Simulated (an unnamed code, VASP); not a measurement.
# Two plane-wave programs on Al

INCAR

```
SYSTEM = Al
PREC     = Accurate       ! precision mode
ENCUT    = 500            ! plane-wave cutoff, eV
EDIFF    = 1E-6           ! SCF threshold, eV
ISMEAR   = 0              ! smearing method
SIGMA    = 0.15           ! smearing width, eV
LREAL    = .FALSE.        ! projectors in reciprocal space
LASPH    = .TRUE.         ! aspherical terms in the spheres
NELM     = 120            ! most SCF steps
ALGO     = Normal         ! electronic algorithm
ISIF     = 2              ! what is computed and relaxed
LWAVE    = .FALSE.        ! write WAVECAR
LCHARG   = .TRUE.         ! write CHGCAR
GGA      = PS             ! functional
LELF     = .TRUE.         ! ELF
LVHAR    = .TRUE.       
NBANDS   = 14             ! bands
GGA_COMPAT= .FALSE.
```

The input KPOINTS:

```
Automatic mesh
0
G
  16 16 5
  0 0 0
```

The input POSCAR:

```
Al
1.0
   -1.6063180831      1.6063180831     -1.6063180831
   -1.6063180831     -1.6063180831      1.6063180831
   -0.1606318083      6.2646405243      6.5859041409
Al
4
Direct
    0.0000000000     -0.0875000000      0.8750000000
    0.5000000000      0.4875000000      0.1250000000
    0.0000000000     -0.0375000000      0.3750000000
    0.5000000000      0.4375000000      0.6250000000
```

Input for the unnamed code:

```yaml
crystal:
  lattice:
    - [-1.6063180831, 1.6063180831, -1.6063180831]
    - [-1.6063180831, -1.6063180831, 1.6063180831]
    - [-0.1606318083, 6.2646405243, 6.5859041409]
  atoms:
    - { symbol: Al, position: [0.0, -0.0875, 0.875] }
    - { symbol: Al, position: [0.5, 0.4875, 0.125] }
    - { symbol: Al, position: [0.0, -0.0375, 0.375] }
    - { symbol: Al, position: [0.5, 0.4375, 0.625] }
kpoints:
  mp_grid: { grid: [16, 16, 5] }
hamiltonian:
  xc: pbesol
  pseudopotentials: { kind: paw, paw: { folder: soft_1 } }
scf:
  occupations: { method: gaussian, width: 0.15 }
  mixing: { preconditioner: none }
output:
  forces: true
  eigenvalues: true
  stress: true
```

Alike in both runs: task single point; functional PBEsol; k mesh 16 × 16 × 5; occupations gaussian, width 0.15 eV; no spin polarisation.

|  | VASP | unnamed code |
| --- | --- | --- |
| version | VASP 6.6.1 | unnamed code |
| potentials or method | VASP PAW PBE potentials, release 64 (Al) | scalar-relativistic, plane waves, PAW |
| plane-wave cutoff (eV) | 500 | 420 |
| valence electrons in the cell | 12 | 12 |

The unnamed code gave:

```
gap on the k mesh at the Fermi level (eV)                     : none
pressure (GPa)                                                : 0.1
traceless stress, the component that is largest in VASP (GPa) : 0.52
rms of the force components (eV/Å)                            : 0.072
```

What did VASP give for the same quantities?

gap on the k mesh at the Fermi level (eV): none; pressure (GPa): 0.1; traceless stress, the component that is largest in VASP (GPa): 0.53; rms of the force components (eV/Å): 0.073.

VASP's potentials were made for PBE, not for PBEsol, and the unnamed code warns of the same on its side. Atom by atom the forces differ by 0.000 eV/Å (rms over components). A gap of «none» marks a metal or a gap that the smearing closes. The functional is the same, so the differences come from potentials, cutoffs and numerics.

Run times:

- unnamed code: 23 s of wall time on 2 threads of an Arm Neoverse N1, started by `dft run input.yaml --threads 2 --pin off --max-ram 4096MiB --backend cpu --events-out ev --progress --plain --runs-dir out`.

Each run was timed once on a host shared with other jobs, which can slow it. A time includes anything else that the run computed. The unnamed code was a development build. These times show the scale of the cost.
